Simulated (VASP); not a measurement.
# Sn (Im-3m) in VASP: settings compared

Aim: see how the results for Sn move with the level of theory and the settings. Levels: PBE, PBEsol. Tasks: elastic constants, single point.

Program: VASP 6.6.1. These are calculated values, not measurements. Logs are shortened: lines on timing, memory, paths and dates and some standing lists are left out, and cuts for length are marked.

### 1 The cell of the first run

Symmetry: Im-3m, No. 229, cubic system. Conventional cell: a = 3.789 Å, b = 3.789 Å, c = 3.789 Å, α = 90.00°, β = 90.00°, γ = 90.00°. Within 4.3 Å of Sn (site symmetry m-3m) lie 14 Sn at 3.28 to 3.79 Å.

This isn't the form of Sn at room conditions, which is tetragonal (white tin).

### 2 Elastic constants, PBE

INCAR

```
SYSTEM = Sn
PREC = Accurate
ENCUT = 600
EDIFF = 1E-8
ISMEAR = -1
SIGMA = 0.05
LREAL = .FALSE.
LASPH = .TRUE.
NELM = 60
ALGO = Normal
ISIF = 3
LWAVE = .FALSE.
LCHARG = .FALSE.
GGA = PE
IBRION = 6
NFREE = 2
POTIM = 0.015
NSW = 1
```

KPOINTS

```
regular mesh
0
G
  7 7 7
  0 0 0
```

POSCAR

```
Sn
1.0
   -1.8946518192      1.8946518192      1.8946518192
    1.8946518192     -1.8946518192      1.8946518192
    1.8946518192      1.8946518192     -1.8946518192
Sn
1
Direct
    0.0000000000      0.0000000000      0.0000000000
```

Potentials or basis: VASP PAW PBE potentials, release 64 (Sn_d).

Run with:

```console
$ cat potpaw_PBE.64/Sn_d/POTCAR > POTCAR
$ mpirun -np 1 vasp_std > vasp.out
```

OUTCAR:

```text
SYSTEM = Sn
   PREC = Accurate
   ENCUT = 600
   EDIFF = 1E-8
   ISMEAR = -1
   LREAL = .FALSE.
   LASPH = .TRUE.
   NELM = 60
   ISIF = 3
   GGA = PE
   IBRION = 6
   NFREE = 2
   POTIM = 0.015
   NSW = 1

 ion  position               nearest neighbor table
   1  0.000  0.000  0.000-

  LATTYP: Found a body centered cubic cell.
 ALAT       =     3.7893036384

  Lattice vectors:

 A1 = (  -1.8946518192,   1.8946518192,   1.8946518192)
 A2 = (   1.8946518192,  -1.8946518192,   1.8946518192)
 A3 = (   1.8946518192,   1.8946518192,  -1.8946518192)

Analysis of symmetry for initial positions (statically):
=====================================================================
 Subroutine PRICEL returns:
 Original cell was already a primitive cell.

 Routine SETGRP: Setting up the symmetry group for a
 body centered cubic supercell.

 Subroutine GETGRP returns: Found 48 space group operations
 (whereof 48 operations were pure point group operations)
 out of a pool of 48 trial point group operations.

The static configuration has the point symmetry O_h .

Analysis of symmetry for dynamics (positions and initial velocities):
=====================================================================
 Subroutine PRICEL returns:
 Original cell was already a primitive cell.

 Routine SETGRP: Setting up the symmetry group for a
 body centered cubic supercell.

 Subroutine GETGRP returns: Found 48 space group operations
 (whereof 48 operations were pure point group operations)
 out of a pool of 48 trial point group operations.

The dynamic configuration has the point symmetry O_h .

 Subroutine INISYM returns: Found 48 space group operations
 (whereof 48 operations are pure point group operations),
 and found     1 'primitive' translations

----------------------------------------------------------------------------------------

                                     Primitive cell

  volume of cell :      27.2050

  direct lattice vectors                    reciprocal lattice vectors
    -1.894651819  1.894651819  1.894651819     0.000000000  0.263900731  0.263900731
     1.894651819 -1.894651819  1.894651819     0.263900731  0.000000000  0.263900731
     1.894651819  1.894651819 -1.894651819     0.263900731  0.263900731  0.000000000

  length of vectors
     3.281633214  3.281633214  3.281633214     0.373211993  0.373211993  0.373211993

  position of ions in fractional coordinates (direct lattice)
     0.000000000  0.000000000  0.000000000

  ion indices of the primitive-cell ions
   primitive index   ion index
                 1           1

----------------------------------------------------------------------------------------

 KPOINTS: regular mesh

Automatic generation of k-mesh.
 Grid dimensions read from file:
 generate k-points for:    7    7    7

 Generating k-lattice:

  Cartesian coordinates                     Fractional coordinates (reciprocal lattice)
     0.000000000  0.037700104  0.037700104     0.142857143  0.000000000  0.000000000
     0.037700104  0.000000000  0.037700104     0.000000000  0.142857143  0.000000000
     0.037700104  0.037700104  0.000000000     0.000000000  0.000000000  0.142857143

  Length of vectors
     0.053315999  0.053315999  0.053315999

  Shift w.r.t. Gamma in fractional coordinates (k-lattice)
     0.000000000  0.000000000  0.000000000

[... 62 lines left out ...]
   IALGO  =     38    algorithm
   IMIX   =      4    mixing-type and parameters
     AMIX     =   0.40;   BMIX     =  1.00
     AMIX_MAG =   1.60;   BMIX_MAG =  1.00
  volume/ion in A,a.u.               =      27.20       183.59
  Fermi-wavevector in a.u.,A,eV,Ry     =   1.311902  2.479136 23.416813  1.721087
  Thomas-Fermi vector in A             =   2.442332
   LORBIT       =      0    0 simple, 1 ext, 2 COOP (PROOUT), +10 PAW based schemes
   GGA     = PE    functional components
   LHFCALC =     F    Hartree Fock is set to
   AEXX    =    0.0000 exact exchange contribution
   IVDW    =     0    specifies the selected vdW correction
   LEPSILON=     F    determine dielectric tensor
   LRPA    =     F    only Hartree local field effects (RPA)
 finite differences with symmetry
 non-spin polarized calculation
  energy-cutoff  :      600.00
  volume of cell :       27.20
 maximum number of plane-waves:       935
 NGX is ok and might be reduce to    28
   NGX = 13   NGY = 13   NGZ = 13

--------------------------------------- Ionic step        1  -------------------------------------------

 number of electron      13.9999996 magnetization

 Free energy of the ion-electron system (eV)
  ---------------------------------------------------
  ext. energy  EPLUGINS =         0.00000000
  ---------------------------------------------------
  free energy    TOTEN  =        -3.80319140 eV

  energy without entropy =       -3.79580336  energy(sigma->0) =       -3.79949738

------------------------ aborting loop because EDIFF is reached ----------------------------------------

  FORCE on cell =-STRESS in cart. coord.  units (eV):
  Direction    XX          YY          ZZ          XY          YZ          ZX
  --------------------------------------------------------------------------------------
  -------------------------------------------------------------------------------------
  Total        0.1786782      0.1786782      0.1786782      0.0000000      0.0000000      0.0000000
  in kB       10.5228658     10.5228658     10.5228658      0.0000000      0.0000000      0.0000000
  external PRESSURE =      10.5228658 kB  Pullay stress =       0.0000000 kB
[... 86 lines left out ...]
  FREE ENERGIE OF THE ION-ELECTRON SYSTEM (eV)
  ---------------------------------------------------
  free  energy   TOTEN  =        -3.7986578237 eV

  energy  without entropy=       -3.7914690281  energy(sigma->0) =       -3.79506343

[... ionic steps 4 to 12 ...]

--------------------------------------- Ionic step       13  -------------------------------------------

 number of electron      13.9999996 magnetization

------------------------ aborting loop because EDIFF is reached ----------------------------------------
[... 65 lines left out ...]
--------------------------------------- Ionic step       15  -------------------------------------------

 number of electron      13.9999998 magnetization

 Free energy of the ion-electron system (eV)
  ---------------------------------------------------
  ext. energy  EPLUGINS =         0.00000000
  ---------------------------------------------------
  free energy    TOTEN  =        -3.80319430 eV

  energy without entropy =       -3.79580625  energy(sigma->0) =       -3.79950027

 E-fermi :   8.3709     XC(G=0): -10.3608

 val. band max:        8.0731463542   @ k =   0.1429   0.1429   0.1429
 cond. band min:       8.4464673658   @ k =   0.2857   0.1429   0.1429
 fundamental gap:      0.3733210116
 Fermi energy:         8.3708543376

 k-point     1 :       0.0000    0.0000    0.0000
  band No.  band energies     occupation
      1     -13.4725      2.00000
      2     -13.4725      2.00000
      3     -13.4725      2.00000
      4     -13.3347      2.00000
      5     -13.3347      2.00000
      6      -2.9970      2.00000
      7      16.0441      0.00000
      8      16.0441      0.00000
      9      16.0441      0.00000
     10      20.1953      0.00000
     11      20.1953      0.00000
[... 292 lines left out ...]
  FREE ENERGIE OF THE ION-ELECTRON SYSTEM (eV)
  ---------------------------------------------------
  free  energy   TOTEN  =        -3.8031942952 eV

  energy  without entropy=       -3.7958062491  energy(sigma->0) =       -3.79950027

 INTERNAL STRAIN TENSORS FROM STRAINED CELLS
 ============================================

 INTERNAL STRAIN TENSOR FOR ION    1 for displacements in x,y,z  (eV/Angst):
          X           Y           Z          XY          YZ          ZX
  --------------------------------------------------------------------------------
  x     0.00000     0.00000     0.00000     0.00000    -0.00000     0.00000
  y     0.00000     0.00000     0.00000    -0.00000     0.00000     0.00000
  z     0.00000     0.00000     0.00000     0.00000    -0.00000    -0.00000

 INTERNAL STRAIN TENSORS FROM DISPLACED ATOMS
 ============================================

 INTERNAL STRAIN TENSOR FOR ION    1 for displacements in x,y,z  (eV/Angst):
          X           Y           Z          XY          YZ          ZX
  --------------------------------------------------------------------------------
  x     0.00000     0.00000     0.00000     0.00000     0.00000     0.00000
  y     0.00000     0.00000     0.00000     0.00000     0.00000     0.00000
  z     0.00000     0.00000     0.00000     0.00000     0.00000     0.00000

 Eigenvectors and eigenvalues of the dynamical matrix
 ----------------------------------------------------

   1 f  =    0.000000 THz     0.000000 2PiTHz    0.000000 cm-1     0.000000 meV
             X         Y         Z           dx          dy          dz
      0.000000  0.000000  0.000000     0.907959   -0.419058    0.000000

   2 f  =    0.000000 THz     0.000000 2PiTHz    0.000000 cm-1     0.000000 meV
             X         Y         Z           dx          dy          dz
      0.000000  0.000000  0.000000    -0.419058   -0.907959    0.000000

   3 f  =    0.000000 THz     0.000000 2PiTHz    0.000000 cm-1     0.000000 meV
             X         Y         Z           dx          dy          dz
      0.000000  0.000000  0.000000     0.000000    0.000000    1.000000

--------------------------------------------------------------------------------------------------------

 ELASTIC MODULI CONTR FROM IONIC RELAXATION (kBar)
 Direction    XX          YY          ZZ          XY          YZ          ZX
 --------------------------------------------------------------------------------
 XX           0.0000      0.0000      0.0000      0.0000      0.0000      0.0000
 YY           0.0000      0.0000      0.0000      0.0000      0.0000      0.0000
 ZZ           0.0000      0.0000      0.0000      0.0000      0.0000      0.0000
 XY           0.0000      0.0000      0.0000      0.0000      0.0000      0.0000
 YZ           0.0000      0.0000      0.0000      0.0000      0.0000      0.0000
 ZX           0.0000      0.0000      0.0000      0.0000      0.0000      0.0000
 --------------------------------------------------------------------------------

 TOTAL ELASTIC MODULI (kBar)
 Direction    XX          YY          ZZ          XY          YZ          ZX
 --------------------------------------------------------------------------------
 XX         928.9047    340.8239    340.8239      0.0000     -0.0000     -0.0000
 YY         340.8239    928.9047    340.8239      0.0000      0.0000      0.0000
 ZZ         340.8239    340.8239    928.9047     -0.0000      0.0000      0.0000
 XY           0.0000      0.0000     -0.0000     -6.7857      0.0000      0.0000
 YZ          -0.0000      0.0000      0.0000      0.0000     -6.7857     -0.0000
 ZX          -0.0000      0.0000      0.0000      0.0000     -0.0000     -6.7857
 --------------------------------------------------------------------------------
```

Wall time 3.3 min (1 thread of Intel Xeon Platinum 8259CL at 2.50GHz (Skylake/Cascade Lake), shared host); peak memory 0.21 GiB.

What came out:

| Item | Value |
| --- | --- |
| Elastic constants C11, C12, C44 | 94, 35, -1 GPa |
| Voigt bulk modulus | 55 GPa |

Elastic tensor in Voigt notation (GPa, in the Cartesian axes of the cell as first typed):
```
94 35 35  0  0  0
35 94 35  0  0  0
35 35 94  0  0  0
 0  0  0 -1  0  0
 0  0  0  0 -1  0
 0  0  0  0  0 -1
```

Clamped-ion elastic tensor (GPa):
```
94 35 35  0  0  0
35 94 35  0  0  0
35 35 94  0  0  0
 0  0  0 -1  0  0
 0  0  0  0 -1  0
 0  0  0  0  0 -1
```

Pressure term: the cell is under a pressure of 1.1 GPa, the mean of the first three numbers on OUTCAR's first "in kB" line. With IBRION = 6, VASP's tables follow a convention in which the nine constants of the upper-left block (C11, C12, …, C33) lack the cell's pressure, while stability, moduli and sound speeds follow from the slopes of stress against strain, which include it. So 1.1 GPa was added to those nine, and the others, such as C44, are unchanged. That makes C11 94 GPa in place of 93, and the Voigt bulk modulus 55 GPa in place of 54. The table in the OUTCAR excerpt is as VASP printed it.

Caveat: the cell is under stress, which shifts elastic constants; the elastic tensor has a negative eigenvalue, so either the cell is unstable as it stands or the mesh is too thin; spin-orbit coupling is left out, which moves the levels of the heavy elements.

### 3 Single point, PBEsol

POSCAR is that of step 2.

INCAR.step1

```
GGA      = PS             # functional
ISMEAR   = 1              # smearing method
SIGMA    = 0.1            # smearing width, eV
LWAVE    = F              # write WAVECAR
LCHARG   = T              # write CHGCAR
NBANDS   = 21             # bands
PREC     = Accurate       # precision mode
LASPH    = T              # aspherical terms in the spheres
LREAL    = F              # projectors in reciprocal space
ALGO     = Normal         # electronic algorithm
EDIFF    = 1E-6           # SCF threshold, eV
NELM     = 120            # most SCF steps
GGA_COMPAT= F            
ENCUT    = 280            # plane-wave cutoff, eV
```

KPOINTS.step1

```
k-points
0
Gamma
  11 11 11
```

INCAR.step2

```
GGA      = PS             # functional
ISMEAR   = -5             # smearing method
LWAVE    = F              # write WAVECAR
LCHARG   = F              # write CHGCAR
NBANDS   = 21             # bands
PREC     = Accurate       # precision mode
LASPH    = T              # aspherical terms in the spheres
LREAL    = F              # projectors in reciprocal space
ALGO     = Normal         # electronic algorithm
EDIFF    = 1E-6           # SCF threshold, eV
NELM     = 120            # most SCF steps
GGA_COMPAT= F            
ENCUT    = 280            # plane-wave cutoff, eV
NEDOS    = 2001           # points of the DOS
LORBIT   = 11             # projections on sites
EMIN     = -9.0491      
EMAX     = 15.9509      
ICHARG   = 11             # starting density
```

KPOINTS.step2

```
Automatic mesh
0
Gamma
  14 14 14
  0 0 0
```

Potentials or basis: VASP PAW PBE potentials, release 64 (Sn_d).

Run with:

```console
$ cat potpaw_PBE.64/Sn_d/POTCAR > POTCAR
$ cp INCAR.step1 INCAR
$ cp KPOINTS.step1 KPOINTS
$ mpirun -np 1 vasp_std > vasp.out
$ cp INCAR.step2 INCAR
$ cp KPOINTS.step2 KPOINTS
$ mpirun -np 1 vasp_std > vasp.out
```

Run time: 12 s. Hardware: 1 thread of AMD EPYC 9R45 (Zen 5), shared host; peak memory 0.11 GiB.

It converged, with:

| Item | Value |
| --- | --- |
| Valence electrons inside the program's atomic spheres | Sn 12.14 |
| Density of states at the Fermi level | 0.60 states/eV/atom |

Levels at points of the mesh, in eV from the Fermi level:
| k point | band 5 | band 6 | band 7 | band 8 | band 9 | band 10 |
| --- | --- | --- | --- | --- | --- | --- |
| (0.00, 0.00, 0.00) | -21.27 | -11.10 | 7.93 | 7.93 | 7.93 | 12.11 |
| (0.50, 0.00, 0.00) | -21.18 | -6.43 | -4.43 | 3.59 | 5.42 | 7.94 |
| (0.50, 0.50, 0.50) | -21.20 | -2.51 | -0.49 | -0.49 | -0.49 | 3.83 |

Caveat: the cutoff is under 1.25 times the usual one of these potentials, so pressure, stress and relaxed cells hold a basis-set (Pulay) error; the PAW data sets were made with another functional, which shifts forces and pressure a little; spin-orbit coupling is left out, which moves the levels of the heavy elements; tetrahedron occupations give inexact forces and stress in metals.

### 4 Single point, PBEsol

POSCAR is that of step 3.

Changes to INCAR.step1 since step 3:

```diff
@@ -13,2 +13,2 @@
 GGA_COMPAT= F            
-ENCUT    = 280            # plane-wave cutoff, eV
+ENCUT    = 480            # plane-wave cutoff, eV
```

KPOINTS.step1 is that of step 3.

Changes to INCAR.step2 since step 3:

```diff
@@ -12,7 +12,7 @@
 GGA_COMPAT= F            
-ENCUT    = 280            # plane-wave cutoff, eV
-NEDOS    = 2001           # points of the DOS
+ENCUT    = 480            # plane-wave cutoff, eV
+NEDOS    = 4001           # points of the DOS
 LORBIT   = 11             # projections on sites
-EMIN     = -9.0491      
-EMAX     = 15.9509      
+EMIN     = -9.0477      
+EMAX     = 15.9523      
 ICHARG   = 11             # starting density
```

KPOINTS.step2

```
Automatic mesh
0
Gamma
  30 30 30
  0 0 0
```

Run with:

```console
$ cat potpaw_PBE.64/Sn_d/POTCAR > POTCAR
$ cp INCAR.step1 INCAR
$ cp KPOINTS.step1 KPOINTS
$ mpirun -np 1 vasp_std > vasp.out
$ cp INCAR.step2 INCAR
$ cp KPOINTS.step2 KPOINTS
$ mpirun -np 1 vasp_std > vasp.out
```

It took 1.8 min on 1 thread of AMD EPYC 9R45 (Zen 5), shared host; peak memory 0.47 GiB.

The run converged. Its results:

```
Valence electrons inside the program's atomic spheres : Sn 12.15
Density of states at the Fermi level                  : 0.59 states/eV/atom
```

Levels at points of the mesh, in eV from the Fermi level:
```
           k point  band 4  band 5  band 6  band 7  band 8  band 9  band 10  band 11
(0.00, 0.00, 0.00)  -21.29  -21.29  -11.08    7.95    7.95    7.95    12.13    12.13
(0.50, 0.00, 0.00)  -21.30  -21.20   -6.42   -4.41    3.60    5.43     7.96     8.27
```

Caveat: the PAW data sets were made with another functional, which shifts forces and pressure a little; spin-orbit coupling is left out, which moves the levels of the heavy elements; tetrahedron occupations give inexact forces and stress in metals.

### 5 Overview

| task | level | k mesh | cutoff (eV) | smearing | dipole correction | ions in elastic constants | tolerance level | purpose | K density | gap on the mesh (eV) |
| --- | --- | --- | --- | --- | --- | --- | --- | --- | --- | --- |
| elastic constants | PBE | 7 × 7 × 7 | 600 | fermi-dirac 0.05 eV | no | relaxed | - | - | - | - |
| single point | PBEsol | 14 × 14 × 14 | 280 | tetrahedron 0.1 eV | - | - | standard | density of states | 11 × 11 × 11 | none |
| single point | PBEsol | 30 × 30 × 30 | 480 | tetrahedron 0.1 eV | - | - | standard | density of states | 11 × 11 × 11 | none |

Alike in all rows: potentials or basis VASP PAW PBE potentials, release 64 (Sn_d); no spin polarisation; cell as given.

Caveats: spin-orbit coupling is left out, which moves the levels of the heavy elements; the PAW data sets were made with another functional, which shifts forces and pressure a little (at least some runs); tetrahedron occupations give inexact forces and stress in metals (at least some runs); the cell is under stress, which shifts elastic constants (at least some runs); the elastic tensor has a negative eigenvalue, so either the cell is unstable as it stands or the mesh is too thin (at least some runs); the cutoff is under 1.25 times the usual one of these potentials, so pressure, stress and relaxed cells hold a basis-set (Pulay) error (at least some runs).

Absolute energies hang on the potentials; compare differences alone.
